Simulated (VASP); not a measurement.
CaCuC6N6: single point with PBE

The system is CaCuC6N6.

```
Ca Cu C N
1.0
     0.00000    5.59263    5.59263
     5.59263    0.00000    5.59263
     5.59263    5.59263    0.00000
Ca Cu C N
1 1 6 6
Direct
  0.50000 0.50000 0.50000
  0.00000 0.00000 0.00000
  0.82394 0.17606 0.17606
  0.17606 0.82394 0.17606
  0.17606 0.17606 0.82394
  0.17606 0.82394 0.82394
  0.82394 0.17606 0.82394
  0.82394 0.82394 0.17606
  0.72000 0.28000 0.28000
  0.28000 0.72000 0.28000
  0.28000 0.28000 0.72000
  0.28000 0.72000 0.72000
  0.72000 0.28000 0.72000
  0.72000 0.72000 0.28000
```

```
Program             : VASP 6.6.1
Task                : single point
Functional          : PBE
Potentials or basis : VASP PAW PBE potentials, release 64 (Ca_sv, Cu, C, N)
Cutoff              : 600 eV
k mesh              : 4 × 4 × 4
Occupations         : gaussian, width 0.1 eV
Spin                : collinear spin
Starting moments    : [0.0, 1.0, 0.0, 0.0, 0.0, 0.0, 0.0, 0.0, 0.0, 0.0, 0.0, 0.0, 0.0, 0.0] μB
```

The pressure is 0.4 GPa. The largest force is 0.428 eV/Å and the band gap on the k mesh is zero (filled and empty bands overlap). The net moment is 1.00 μB per cell. The site moments are Ca +0.00; Cu +0.34; C +0.08; N -0.00 μB. The valence electrons inside the program's atomic spheres are Ca 8.07; Cu 10.20; C 2.59; N 3.86.

Forces in eV/Å, atoms in the order of the input:
```
Ca   0.000  0.000  0.000
Cu   0.000  0.000  0.000
C   -0.420  0.000  0.000
C    0.000 -0.420  0.000
C    0.000  0.000 -0.420
C    0.420  0.000  0.000
C    0.000  0.420  0.000
C    0.000  0.000  0.420
N    0.428  0.000  0.000
N    0.000  0.428  0.000
N    0.000  0.000  0.428
N   -0.428  0.000  0.000
N    0.000 -0.428  0.000
N    0.000  0.000 -0.428
```

Levels at points of the mesh, in eV from the Fermi level:
Spin up:
```
           k point  band 35  band 36  band 37  band 38  band 39  band 40  band 41  band 42
(0.00, 0.00, 0.00)    -2.47    -2.47    -2.47    -0.01    -0.01     3.62     3.62     3.62
(0.50, 0.00, 0.00)    -2.57    -2.44    -2.44     0.03     0.03     4.17     4.33     4.33
(0.50, 0.50, 0.00)    -2.44    -2.44    -2.35    -0.08     0.00     3.64     4.56     4.56
```
Spin down:
| k point | band 34 | band 35 | band 36 | band 37 | band 38 | band 39 | band 40 | band 41 |
| --- | --- | --- | --- | --- | --- | --- | --- | --- |
| (0.00, 0.00, 0.00) | -2.54 | -2.44 | -2.44 | -2.44 | 0.48 | 0.48 | 3.71 | 3.71 |
| (0.50, 0.00, 0.00) | -2.58 | -2.54 | -2.35 | -2.35 | 0.52 | 0.52 | 4.26 | 4.42 |
| (0.50, 0.50, 0.00) | -2.44 | -2.35 | -2.35 | -2.25 | 0.42 | 0.49 | 3.73 | 4.65 |

It took 28 min on 1 thread of Intel Xeon 8259CL, on a shared host, peak memory 0.95 GiB.

Caveat: a cell with one magnetic atom can't hold antiferromagnetic order, which such compounds often take. With open d or f shells a metallic result of PBE can be an artefact of self-interaction; +U or a hybrid may open a gap.
